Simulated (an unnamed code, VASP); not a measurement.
**Ca3SiS in VASP and in the unnamed code**

The input INCAR:

```
  PREC = Accurate
  ENCUT = 600
  EDIFF = 1E-7
  ISMEAR = 0
  SIGMA = 0.01
  LREAL = False
  LASPH = True
  NELM = 60
  ALGO = Normal
  ISIF = 3
  LWAVE = False
  LCHARG = False
  GGA = PE
  IBRION = 2
  NSW = 100
  EDIFFG = -0.01
```

Contents of KPOINTS:

```
regular mesh
0
Gamma
  8 8 8
```

Contents of POSCAR:

```
Ca3SiS
1.0
    5.2251983815      0.0000000000      0.0000000000
    0.0000000000      5.2251983815      0.0000000000
    0.0000000000      0.0000000000      5.2251983815
Ca Si S
3 1 1
Direct
    0.5000000000      0.0000000000      0.5000000000
    0.0000000000      0.5000000000      0.5000000000
    0.5000000000      0.5000000000      0.0000000000
    0.0000000000      0.0000000000      0.0000000000
    0.5000000000      0.5000000000      0.5000000000
```

Input for the unnamed code:

```yaml
crystal:
  lattice:
    - [5.2251983815, 0.0, 0.0]
    - [0.0, 5.2251983815, 0.0]
    - [0.0, 0.0, 5.2251983815]
  atoms:
    - { symbol: Ca, position: [0.5, 0.0, 0.5] }
    - { symbol: Ca, position: [0.0, 0.5, 0.5] }
    - { symbol: Ca, position: [0.5, 0.5, 0.0] }
    - { symbol: Si, position: [0.0, 0.0, 0.0] }
    - { symbol: S, position: [0.5, 0.5, 0.5] }
basis:
  ecutwfc: 420
kpoints:
  mp_grid: { grid: [8, 8, 8] }
hamiltonian:
  xc: pbe
scf:
  occupations: { method: gaussian, width: 0.01 }
output:
  forces: true
  stress: true
  eigenvalues: true
  write_density: true
  write_potential: true
  elf: true
  volumetric_format: npy
relax:
  adjacent_minimum: "off"
  f_tol: 0.01
  max_steps: 80
  cell: { stress_tol: 0.05 }
```

Change from the starting cell: species swapped into the Y3PbC type (Pm-3m, No. 221).

Alike in both runs: task relaxation of cell and atoms; functional PBE; k mesh 8 × 8 × 8; occupations gaussian, width 0.01 eV; no spin polarisation.

```csv
,VASP,unnamed code
version,VASP 6.6.1,unnamed code
potentials or method,"VASP PAW PBE potentials, release 64 (Ca_sv, Si, S)","scalar-relativistic, plane waves, PAW"
plane-wave cutoff (eV),600,420
valence electrons in the cell,40,40
```

```tsv
	VASP	unnamed code	unnamed code less VASP
gap on the k mesh at the Fermi level, each at its own relaxed structure (eV)	0.14	0.13	-0.005
relaxed volume (Å³/atom)	28.78	28.66	-0.120
relaxed length of the cell vector where the two differ most in proportion (Å)	5.240	5.233	-0.0073
```

Time and hardware:

|  | VASP | unnamed code |
| --- | --- | --- |
| wall time | not given | 16 s |
| run on | 1 core | 1 thread |
| processor | Intel Xeon 6975P-C (Granite Rapids) | Intel Xeon Platinum 8375C (Ice Lake) |
| launch command | `mpirun -np 1 vasp_std > vasp.out` | `dft run input.yaml --threads 1 --pin off --max-ram 2560MiB --backend cpu --events-out ev --progress --plain --runs-dir out` |

Each run was timed once on a shared host, so it is rough. The unnamed code's time covers its whole relaxation, of 3 steps. The unnamed code was a development build. These times show the scale of the cost.
